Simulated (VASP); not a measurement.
Here is a VASP 6.6.1 calculation.

Contents of INCAR:

```
ALGO = Normal
EDIFF = 1E-6
ENCUT = 500
GGA = PE
GGA_COMPAT = False
ISIF = 2
ISMEAR = 0
LASPH = True
LCHARG = False
LREAL = False
LWAVE = False
NBANDS = 46
NELM = 120
PREC = Accurate
SIGMA = 0.2
```

The input KPOINTS:

```
k-points
0
Gamma
  3 3 3
```

POSCAR

```
ScS4
1.0
    0.0000000000      5.3288702240      5.3288702240
    5.3288702240      0.0000000000      5.3288702240
    5.3288702240      5.3288702240      0.0000000000
Sc S
2 8
Direct
    0.2500000000      0.2500000000      0.2500000000
    0.7500000000      0.7500000000      0.7500000000
    0.8808918130      0.8808918130      0.8808918130
    0.8808918130      0.8808918130      0.3573245609
    0.8808918130      0.3573245609      0.8808918130
    0.3573245609      0.8808918130      0.8808918130
    0.1191081870      0.1191081870      0.6426754391
    0.1191081870      0.1191081870      0.1191081870
    0.1191081870      0.6426754391      0.1191081870
    0.6426754391      0.1191081870      0.1191081870
```

Potentials or basis: VASP PAW PBE potentials, release 64 (Sc_sv, S).

Launch:

```console
$ cat potpaw_PBE.64/Sc_sv/POTCAR potpaw_PBE.64/S/POTCAR > POTCAR
$ mpirun -np 1 vasp_std > vasp.out
```

What does it give for the largest force?

0.100 eV/Å.

Predict the pressure.

0.3 GPa.

Predict the band gap on the k mesh.

zero (bands 35 and 36 overlap by 0.25 eV).

Forces on the atoms (eV/Å):
```
Sc   0.000  0.000  0.000
Sc   0.000  0.000  0.000
S    0.058  0.058  0.058
S   -0.058 -0.058  0.058
S   -0.058  0.058 -0.058
S    0.058 -0.058 -0.058
S    0.058  0.058 -0.058
S   -0.058 -0.058 -0.058
S    0.058 -0.058  0.058
S   -0.058  0.058  0.058
```

The PBE single point behind this (10 atoms in its input) needed 80 s of wall time on one MPI rank of Intel Xeon (Emerald Rapids). The host was shared with other jobs, which can slow a run.
